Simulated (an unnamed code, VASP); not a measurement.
Zn in VASP and in the unnamed code

INCAR

```
ALGO = Normal ; EDIFF = 1E-6
ENCUT = 520 ; GGA = PE
ISIF = 2 ; ISMEAR = -1
LASPH = True ; LCHARG = True
LELF = True ; LREAL = False
LVHAR = True ; LWAVE = False
NBANDS = 19 ; NELM = 80
PREC = Accurate ; SIGMA = 0.03
```

Contents of KPOINTS:

```
k-points
0
Gamma
  18 18 8
```

The input POSCAR:

```
Zn
1.0
    2.6824462367      0.0000000000      0.0000000000
   -1.3412231184      2.3230665853      0.0000000000
    0.0000000000      0.0000000000      4.9794605574
Zn
2
Direct
    0.3333333333      0.6666666667      0.2500000000
    0.6666666667      0.3333333333      0.7500000000
```

Input for the unnamed code:

```yaml
crystal:
  lattice:
    - [2.6824462367, 0.0, 0.0]
    - [-1.3412231184, 2.3230665853, 0.0]
    - [0.0, 0.0, 4.9794605574]
  atoms:
    - { symbol: Zn, position: [0.3333333333, 0.6666666667, 0.25] }
    - { symbol: Zn, position: [0.6666666667, 0.3333333333, 0.75] }
kpoints:
  mp_grid: { grid: [18, 18, 8] }
  band_path:
    path:
      - [0.0, 0.0, 0.0]
      - [0.5, 0.0, 0.0]
      - [0.3333333333, 0.3333333333, 0.0]
      - [0.0, 0.0, 0.0]
      - [0.0, 0.0, 0.5]
      - [0.5, 0.0, 0.5]
      - [0.3333333333, 0.3333333333, 0.5]
      - [0.0, 0.0, 0.5]
      - [0.5, 0.0, 0.5]
    npoints: 5
scf:
  occupations: { method: fermi_dirac, width: 0.03 }
hamiltonian:
  xc: pbe
  pseudopotentials: { kind: all_electron, lapw: { basis_error: 0.00025 } }
output:
  forces: true
  stress: true
  eigenvalues: true
```

Change from the starting cell: volume scaled by 1.02.

Alike in both runs: task single point; functional PBE; k mesh 18 × 18 × 8; occupations fermi-dirac, width 0.03 eV; no spin polarisation.

|  | VASP | unnamed code |
| --- | --- | --- |
| version | VASP 6.6.1 | unnamed code |
| potentials or method | VASP PAW PBE potentials, release 64 (Zn), cutoff 520 eV | all-electron LAPW, scalar-relativistic |

The unnamed code gave:

- pressure (GPa): -1.7
- traceless stress, the component that is largest in VASP (GPa): 1.06

Problem. Estimate VASP's values.

Solution. Pressure (GPa): -1.4; traceless stress, the component that is largest in VASP (GPa): 0.95.

The unnamed code ran all-electron here, and VASP with PAW potentials.

Cost of the runs:

|  | VASP | unnamed code |
| --- | --- | --- |
| wall time | not given | 50 s |
| run on | 1 core | 1 thread |
| processor | Intel Xeon Platinum 8259CL (Skylake/Cascade Lake) | Arm Neoverse V1 |
| launch command | `mpirun -np 1 vasp_std > vasp.out` | `dft run input.yaml --threads 1 --pin off --max-ram 3072MiB --backend cpu --events-out ev --progress --plain --runs-dir out` |

Each time is that of a single run on a shared host, so it is rough. A time includes anything else that the run computed. The unnamed code was a development build.
